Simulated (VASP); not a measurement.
# Co2SiS2 (I4/mmm) in VASP: relaxation of the atoms with PBE

Aim: the relaxation of the atoms of Co2SiS2 with PBE.

All numbers are computed with VASP 6.6.1; they aren't measurements. Logs are shortened: lines on timing, memory, paths and dates and some standing lists are left out, and cuts for length are marked.

## Step 1: The cell of the first run

It takes space group I4/mmm (No. 139, tetragonal). Conventional cell: a = 3.535 Å, b = 3.535 Å, c = 12.522 Å, α = 90.00°, β = 90.00°, γ = 90.00°. Within 4.0 Å of Si (site symmetry 4/mmm) lie 8 S at 3.05 Å and 4 Si at 3.54 Å and 8 Co at 3.60 Å. Co (site symmetry -4m2) has 4 S at 2.24 Å and 4 Co at 2.50 Å within 3.0 Å. S (site symmetry 4mm) has 4 Co at 2.24 Å and 4 Si at 3.05 Å within 3.1 Å.

## Step 2: Relaxation of the atoms, PBE, non-collinear spin, typed start, spin-orbit coupling

Contents of INCAR:

```
  PREC = Accurate
  ENCUT = 520
  EDIFF = 1E-6
  ISMEAR = -1
  SIGMA = 0.1
  LREAL = False
  LASPH = True
  NELM = 150
  ALGO = Normal
  ISIF = 2
  LWAVE = False
  LCHARG = False
  MAGMOM = 0 0 0 0.787 0.787 -2.786 0.787 0.787 -2.786 0 0 0 0 0 0
  LORBIT = 11
  LSORBIT = True
  GGA_COMPAT = False
  LORBMOM = True
  LMAXMIX = 4
  GGA = PE
  IBRION = 2
  NSW = 80
  EDIFFG = -0.03
  KPAR = 4
```

Contents of KPOINTS:

```
Automatic mesh
0
Gamma
  5 5 5
```

Contents of POSCAR:

```
Co2SiS2
1.0
    0.0000000000      3.5351370000      0.0000000000
    3.5351370000      0.0000000000      0.0000000000
    1.7675690000      1.7675690000     -6.2610150000
Si Co S
1 2 2
Direct
    0.0000000000      0.0000000000      0.0000000000
    0.7500000000      0.2500000000      0.5000000000
    0.2500000000      0.7500000000      0.5000000000
    0.3600000000      0.3600000000      0.2800000000
    0.6400000000      0.6400000000      0.7200000000
```

Potentials or basis: VASP PAW PBE potentials, release 64 (Si, Co, S).

The run is started by

```
$ cat potpaw_PBE.64/Si/POTCAR potpaw_PBE.64/Co/POTCAR potpaw_PBE.64/S/POTCAR > POTCAR
$ mpirun -np 4 vasp_ncl > vasp.out
```

OUTCAR:

```text
PREC = Accurate
   ENCUT = 520
   EDIFF = 1E-6
   ISMEAR = -1
   LREAL = False
   LASPH = True
   NELM = 150
   ISIF = 2
   LORBIT = 11
   LSORBIT = True
   GGA = PE
   IBRION = 2
   NSW = 80
   EDIFFG = -0.03

 ion  position               nearest neighbor table
   1  0.000  0.000  0.000-
   2  0.750  0.250  0.500-   4 2.24   5 2.24   5 2.24   4 2.24   3 2.50   3 2.50   3 2.50   3 2.50

   3  0.250  0.750  0.500-   4 2.24   5 2.24   5 2.24   4 2.24   2 2.50   2 2.50   2 2.50   2 2.50

   4  0.360  0.360  0.280-   3 2.24   2 2.24   2 2.24   3 2.24
   5  0.640  0.640  0.720-   3 2.24   2 2.24   2 2.24   3 2.24

  LATTYP: Found a body centered tetragonal cell.
 ALAT       =     3.5351370000
 C/A-ratio  =     3.5421625810

  Lattice vectors:

 A1 = (  -1.7675690000,   1.7675680000,   6.2610150000)
 A2 = (   1.7675680000,  -1.7675690000,   6.2610150000)
 A3 = (   1.7675690000,   1.7675690000,  -6.2610150000)

Analysis of symmetry for initial positions (statically):
=====================================================================
 Subroutine PRICEL returns:
 Original cell was already a primitive cell.

 Routine SETGRP: Setting up the symmetry group for a
 body centered tetragonal supercell.

 Subroutine GETGRP returns: Found 16 space group operations
 (whereof 16 operations were pure point group operations)
 out of a pool of 16 trial point group operations.

The static configuration has the point symmetry D_4h.

Analysis of symmetry for dynamics (positions and initial velocities):
=====================================================================
 Subroutine PRICEL returns:
 Original cell was already a primitive cell.

 Routine SETGRP: Setting up the symmetry group for a
 body centered tetragonal supercell.

 Subroutine GETGRP returns: Found 16 space group operations
 (whereof 16 operations were pure point group operations)
 out of a pool of 16 trial point group operations.

The dynamic configuration has the point symmetry D_4h.

Analysis of structural, dynamic, and magnetic symmetry:
=====================================================================
 Subroutine PRICEL returns:
 Original cell was already a primitive cell.

 Routine SETGRP: Setting up the symmetry group for a
 body centered tetragonal supercell.

 Subroutine GETGRP returns: Found  2 space group operations
 (whereof  2 operations were pure point group operations)
 out of a pool of 16 trial point group operations.

The overall configuration has the point symmetry S_2 .

 Subroutine INISYM returns: Found  2 space group operations
 (whereof  2 operations are pure point group operations),
 and found     1 'primitive' translations

----------------------------------------------------------------------------------------

                                     Primitive cell

  volume of cell :      78.2451

  direct lattice vectors                    reciprocal lattice vectors
     0.000000000  3.535137000  0.000000000     0.000000000  0.282874469  0.079859279
     3.535137000  0.000000000  0.000000000     0.282874469  0.000000000  0.079859279
     1.767569000  1.767569000 -6.261015000     0.000000000  0.000000000 -0.159718512

  length of vectors
     3.535137000  3.535137000  6.741580614     0.293931062  0.293931062  0.159718512

  position of ions in fractional coordinates (direct lattice)
     0.000000000  0.000000000  0.000000000
     0.750000000  0.250000000  0.500000000
     0.250000000  0.750000000  0.500000000
     0.360000000  0.360000000  0.280000000
     0.640000000  0.640000000  0.720000000

  ion indices of the primitive-cell ions
   primitive index   ion index
                 1           1
                 2           2
                 3           3
                 4           4
                 5           5
[... 123 lines left out ...]

  FORCE on cell =-STRESS in cart. coord.  units (eV):
  Direction    XX          YY          ZZ          XY          YZ          ZX
  --------------------------------------------------------------------------------------
  -------------------------------------------------------------------------------------
  Total       -2.0365246     -2.0365310     -2.7415880      0.0000064     -0.0002191     -0.0002190
  in kB      -41.7006668    -41.7007970    -56.1378192      0.0001303     -0.0044870     -0.0044844
  external PRESSURE =     -46.5130943 kB  Pullay stress =       0.0000000 kB
[... 65 lines left out ...]
--------------------------------------- Ionic step        3  -------------------------------------------

 number of electron      34.0000008 magnetization       0.0138675      0.0138694     -0.0408358

 Free energy of the ion-electron system (eV)
  ---------------------------------------------------
  ext. energy  EPLUGINS =         0.00000000
  ---------------------------------------------------
  free energy    TOTEN  =       -27.16612448 eV

  energy without entropy =      -26.99934723  energy(sigma->0) =      -27.08273586

 E-fermi :   7.8005     XC(G=0): -10.9572

 val. band max:        7.7895482133   @ k =   0.2000   0.2000  -0.4000
 cond. band min:       7.8281683115   @ k =  -0.2000   0.0000   0.4000
 fundamental gap:      0.0386200982
 Fermi energy:         7.8004946370

 k-point     1 :       0.0000    0.0000    0.0000
  band No.  band energies     occupation
      1      -7.7847      1.00000
      2      -7.7838      1.00000
      3      -6.5200      1.00000
      4      -6.5188      1.00000
      5      -1.0992      1.00000
      6      -1.0968      1.00000
[... 1165 lines left out ...]
     45      13.3847      0.00000
     46      13.3905      0.00000

 [... further k-points ...]

 [bands above 46 left out]

------------------------ aborting loop because EDIFF is reached ----------------------------------------

  FORCE on cell =-STRESS in cart. coord.  units (eV):
  Direction    XX          YY          ZZ          XY          YZ          ZX
  --------------------------------------------------------------------------------------
  -------------------------------------------------------------------------------------
  Total       -1.0019350     -1.0019356     -1.1093961     -0.0000081     -0.0001134     -0.0001177
  in kB      -20.5160098    -20.5160209    -22.7164238     -0.0001665     -0.0023222     -0.0024092
  external PRESSURE =     -21.2494848 kB  Pullay stress =       0.0000000 kB
[... 20 lines left out ...]
  FREE ENERGIE OF THE ION-ELECTRON SYSTEM (eV)
  ---------------------------------------------------
  free  energy   TOTEN  =       -27.1661244846 eV

  energy  without entropy=      -26.9993472321  energy(sigma->0) =      -27.08273586

 reached required accuracy - stopping structural energy minimisation

 orbital moment (x)

 # of ion     p       d       tot
 ----------------------------------------
  1        -0.000   0.000  -0.000
  2         0.000   0.000   0.000
  3         0.000   0.000   0.000
  4         0.000   0.000   0.000
  5         0.000   0.000   0.000
 ----------------------------------------
            0.000   0.000   0.000

 orbital moment (y)

 # of ion     p       d       tot
 ----------------------------------------
  1        -0.000   0.000  -0.000
  2         0.000   0.000   0.000
  3         0.000   0.000   0.000
  4         0.000   0.000   0.000
  5         0.000   0.000   0.000
 ----------------------------------------
            0.000   0.000   0.000

 orbital moment (z)

 # of ion     p       d       tot
 ----------------------------------------
  1         0.000   0.000   0.000
  2        -0.000   0.000   0.000
  3        -0.000   0.000   0.000
  4        -0.000   0.000  -0.000
  5        -0.000   0.000  -0.000
 ----------------------------------------
           -0.000   0.001   0.001

 Spin-Orbit-Coupling matrix elements

 Ion:    1  E_soc:     -0.0001037
 l=   1
     0.0000000    -0.0000264     0.0000010
    -0.0000264     0.0000000    -0.0000264
     0.0000010    -0.0000264     0.0000000
 l=   2
     0.0000000     0.0000000     0.0000000     0.0000000     0.0000000
     0.0000000     0.0000000     0.0000000     0.0000000     0.0000000
     0.0000000     0.0000000     0.0000000     0.0000000     0.0000000
     0.0000000     0.0000000     0.0000000     0.0000000     0.0000000
     0.0000000     0.0000000     0.0000000     0.0000000     0.0000000
 l=   3
     0.0000000     0.0000000     0.0000000     0.0000000     0.0000000     0.0000000     0.0000000
     0.0000000     0.0000000     0.0000000     0.0000000     0.0000000     0.0000000     0.0000000
     0.0000000     0.0000000     0.0000000     0.0000000     0.0000000     0.0000000     0.0000000
     0.0000000     0.0000000     0.0000000     0.0000000     0.0000000     0.0000000     0.0000000
[... 69 lines left out ...]
 l=   2
     0.0000000     0.0000000     0.0000000     0.0000000     0.0000000
     0.0000000     0.0000000     0.0000000     0.0000000     0.0000000
     0.0000000     0.0000000     0.0000000     0.0000000     0.0000000
     0.0000000     0.0000000     0.0000000     0.0000000     0.0000000
     0.0000000     0.0000000     0.0000000     0.0000000     0.0000000
 l=   3
     0.0000000     0.0000000     0.0000000     0.0000000     0.0000000     0.0000000     0.0000000
     0.0000000     0.0000000     0.0000000     0.0000000     0.0000000     0.0000000     0.0000000
     0.0000000     0.0000000     0.0000000     0.0000000     0.0000000     0.0000000     0.0000000
     0.0000000     0.0000000     0.0000000     0.0000000     0.0000000     0.0000000     0.0000000
     0.0000000     0.0000000     0.0000000     0.0000000     0.0000000     0.0000000     0.0000000
     0.0000000     0.0000000     0.0000000     0.0000000     0.0000000     0.0000000     0.0000000
     0.0000000     0.0000000     0.0000000     0.0000000     0.0000000     0.0000000     0.0000000

 total charge

# of ion       s       p       d       tot
------------------------------------------
    1        0.981   0.459   0.000   1.440
    2        0.432   0.569   7.509   8.510
    3        0.432   0.569   7.509   8.510
    4        1.350   2.274   0.000   3.625
    5        1.350   2.274   0.000   3.625
--------------------------------------------------
tot          4.546   6.145  15.019  25.710

 magnetization (x)

# of ion       s       p       d       tot
------------------------------------------
    1        0.000   0.000   0.000   0.000
    2        0.000   0.000   0.006   0.006
    3        0.000   0.000   0.006   0.006
    4        0.000   0.000   0.000   0.000
    5        0.000   0.000   0.000   0.000
--------------------------------------------------
tot          0.000   0.001   0.012   0.013

 magnetization (y)

# of ion       s       p       d       tot
------------------------------------------
    1        0.000   0.000   0.000   0.000
    2        0.000   0.000   0.006   0.006
    3        0.000   0.000   0.006   0.006
    4        0.000   0.000   0.000   0.000
    5        0.000   0.000   0.000   0.000
--------------------------------------------------
tot          0.000   0.001   0.012   0.013

 magnetization (z)

# of ion       s       p       d       tot
------------------------------------------
    1       -0.000  -0.001   0.000  -0.001
    2       -0.000  -0.000  -0.018  -0.018
    3       -0.000  -0.000  -0.018  -0.018
    4       -0.000  -0.000   0.000  -0.001
    5       -0.000  -0.000   0.000  -0.001
--------------------------------------------------
tot         -0.000  -0.002  -0.036  -0.039
```

Wall time 5 min (4 MPI ranks of Intel Xeon 6975P-C (Granite Rapids), shared host); peak memory 0.59 GiB.

What came out:

* Free energy: -27.1661 eV
* Energy gained by relaxing: 7.8 meV/atom
* Ionic steps: 3
* Pressure after relaxing: -2.1 GPa
* Largest force after relaxing: 0.006 eV/Å
* Net moment: 0.05 μB per cell
* Valence electrons inside the program's atomic spheres: Si 1.44; Co 8.51; S 3.62

Forces in eV/Å, atoms in the order of the input:
```
Si   0.000  0.000  0.000
Co   0.000  0.000  0.000
Co   0.000  0.000  0.000
S    0.000  0.000 -0.006
S    0.000  0.000  0.006
```

Step by step:
| step | energy change (eV) | largest force (eV/Å) | pressure (GPa) |
| --- | --- | --- | --- |
| 1 | 0.0000 | 0.6870 | -4.65 |
| 2 | -0.0325 | 0.2865 | -3.16 |
| 3 | -0.0389 | 0.0063 | -2.12 |

Final structure:
```
CELL_PARAMETERS angstrom
0.00000 3.53514 0.00000
3.53514 0.00000 0.00000
1.76757 1.76757 -6.26102
ATOMIC_POSITIONS crystal
Si 0.00000 0.00000 0.00000
Co 0.75000 0.25000 0.50000
Co 0.25000 0.75000 0.50000
S 0.35563 0.35563 0.28875
S 0.64437 0.64437 0.71125
```

Moments on the atoms (μB; x, y, z):
```
Si   0.00  0.00  0.00
Co   0.01  0.01 -0.02
Co   0.01  0.01 -0.02
S    0.00  0.00  0.00
S    0.00  0.00  0.00
```

Caveat: the k points lie up to 0.37 Å⁻¹ apart.
